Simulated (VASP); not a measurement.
Set up this calculation in VASP 6.6.1, as the native input.

| Item | Value |
| --- | --- |
| Task | single point |
| Functional | PBE |
| Potentials or basis | VASP PAW PBE potentials, release 64 (Ag, S, Tl_d) |
| Cutoff | 520 eV |
| k mesh | 6 × 6 × 4 |
| Occupations | fermi-dirac, width 0.02 eV |
| Spin | no spin polarisation |
| Dipole correction | no |
| Further INCAR settings | ALGO = Normal; EDIFF = 1e-07; NBANDS = 26 |

The structure of TlAgS2 lies in POSCAR:

```
TlAgS2
1.0
    4.1172285864      0.0000000000      0.0000000000
    0.0000000000      4.1172285864      0.0000000000
    0.0000000000      0.0000000000      5.8703570678
Ag S Tl
1 2 1
Direct
    0.0000000000      0.0000000000      0.0000000000
    0.0000000000      0.5000000000      0.2408631356
    0.5000000000      0.0000000000      0.7591368644
    0.5000000000      0.5000000000      0.5000000000
```

One way to write it, as run:

INCAR

```
SYSTEM = TlAgS2
ALGO = Normal
EDIFF = 1E-7
ENCUT = 520
GGA = PE
ISIF = 2
ISMEAR = -1
LASPH = .TRUE.
LCHARG = .FALSE.
LREAL = .FALSE.
LWAVE = .FALSE.
NBANDS = 26
NELM = 100
PREC = Accurate
SIGMA = 0.02
```

KPOINTS

```
k-points
0
G
  6 6 4
  0 0 0
```

Potentials or basis: VASP PAW PBE potentials, release 64 (Ag, S, Tl_d).

Command:

```sh
$ cat potpaw_PBE.64/Ag/POTCAR potpaw_PBE.64/S/POTCAR potpaw_PBE.64/Tl_d/POTCAR > POTCAR
$ mpirun -np 1 vasp_std > vasp.out
```

Results of the run:

- Pressure: 3.4 GPa
- Largest force: 0.069 eV/Å
- Band gap on the k mesh: zero (filled and empty bands touch)

Caveat: the cell stands under pressure; spin-orbit coupling is left out, which moves the levels of the heavy elements.

Run time: 90 s on 1 thread of Intel Xeon 8259CL, with other jobs on the host, peak memory 0.26 GiB.
